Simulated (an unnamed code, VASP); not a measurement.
NiO: VASP beside the unnamed code

```
CELL_PARAMETERS angstrom
-2.08590 -2.08590 4.17180
-4.17180 -2.08590 2.08590
-2.08590 -4.17180 2.08590
ATOMIC_POSITIONS crystal
Ni 0.00000 0.00000 0.00000
Ni 0.50000 0.50000 0.50000
O 0.25000 0.25000 0.25000
O 0.75000 0.75000 0.75000
```

Alike in both runs: functional PBE; k mesh 10 × 10 × 10; occupations gaussian, width 0.05 eV; collinear spin; Hubbard terms Ni d U = 6.2 eV.

The unnamed code relaxed the structure, and its values are those at the end. VASP's run is a single point on that final structure, the one shown.

```csv
,VASP,unnamed code
version,VASP 6.6.1,unnamed code
potentials or method,"VASP PAW PBE potentials, release 64 (Ni_sv_GW, O)","scalar-relativistic, plane waves, PAW"
plane-wave cutoff (eV),700,420
valence electrons in the cell,48,48
```

The unnamed code gave:

- gap on the k mesh at the Fermi level (eV): 3.16
- least direct gap on the mesh (eV): 3.92
- pressure (GPa): 11.6
- net moment per atom (μB): 0.00
- size of the moment on the site where the two differ most (μB): 1.67

Which values does VASP return?

gap on the k mesh at the Fermi level (eV): 3.19; least direct gap on the mesh (eV): 3.91; pressure (GPa): 9.1; net moment per atom (μB): 0.00; size of the moment on the site where the two differ most (μB): 1.73.

Site moments also hang on the region over which each program counts them. The programs project onto different local orbitals, so the same U acts differently, and such runs can settle in different states. The unnamed code's warnings: anti translation declined, stress scf threshold loose.

Time and hardware:

- unnamed code: 95 s of wall time on 2 threads of an Intel Xeon at 2.5 GHz (Skylake/Cascade Lake), started by `dft run input.yaml --threads 2 --pin off --max-ram 5120MiB --backend cpu --events-out ev --progress --plain --runs-dir out`.

Each time is that of a single run on a shared host, so it is rough. The unnamed code's time covers its whole relaxation, of 2 steps. The unnamed code was a development build. These times show the scale of the cost.
